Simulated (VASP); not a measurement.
A run of VASP 6.6.1 is set up as follows.

INCAR

```
SYSTEM = Cd2SeS
  ALGO = Normal
  EDIFF = 1E-7
  EDIFFG = -0.005
  ENCUT = 600
  GGA = PS
  IBRION = 2
  ISIF = 3
  ISMEAR = 0
  LASPH = .TRUE.
  LCHARG = .FALSE.
  LREAL = .FALSE.
  LWAVE = .FALSE.
  NELM = 100
  NSW = 100
  PREC = Accurate
  SIGMA = 0.02
```

KPOINTS

```
k-points
0
G
  9 9 6
  0 0 0
```

The input POSCAR:

```
Cd2SeS
1.0
    4.2976524075      0.0000000000      0.0000000000
   -2.1488262038      3.7218761616      0.0000000000
    0.0000000000      0.0000000000      7.0078730001
Cd Se S
2 1 1
Direct
    0.0000000000      0.0000000000      0.4902270000
    0.3333333300      0.6666666700      0.0096440000
    0.3333333300      0.6666666700      0.6257460000
    0.0000000000      0.0000000000      0.1223820000
```

Potentials or basis: VASP PAW PBE potentials, release 64 (Cd, Se, S).

Launch:

```sh
$ cat potpaw_PBE.64/Cd/POTCAR potpaw_PBE.64/Se/POTCAR potpaw_PBE.64/S/POTCAR > POTCAR
$ mpirun -np 1 vasp_std > vasp.out
```

**Question.** What does it give for the relaxed volume?

**Answer.** 26.53 Å³/atom.

**Question.** What does it give for the space group after relaxing (to 0.05 Å)?

**Answer.** P3m1 (No. 156).

Final structure:
```yaml
crystal:
  lattice:
    - [4.21810, 0.00000, 0.00000]
    - [-2.10905, 3.65298, 0.00000]
    - [0.00000, 0.00000, 6.88622]
  atoms:
    - { symbol: Cd, position: [0.00000, 0.00000, 0.48891] }
    - { symbol: Cd, position: [0.33333, 0.66667, 0.01066] }
    - { symbol: Se, position: [0.33333, 0.66667, 0.62687] }
    - { symbol: S, position: [0.00000, 0.00000, 0.12156] }
```

Caveat: the PAW data sets were made with another functional, which shifts forces and pressure a little.

The PBEsol cell relaxation behind this (4 atoms in its input) took 11 min on one MPI rank of AMD EPYC 9R45 (Zen 5). The host was shared with other jobs, which can slow a run.
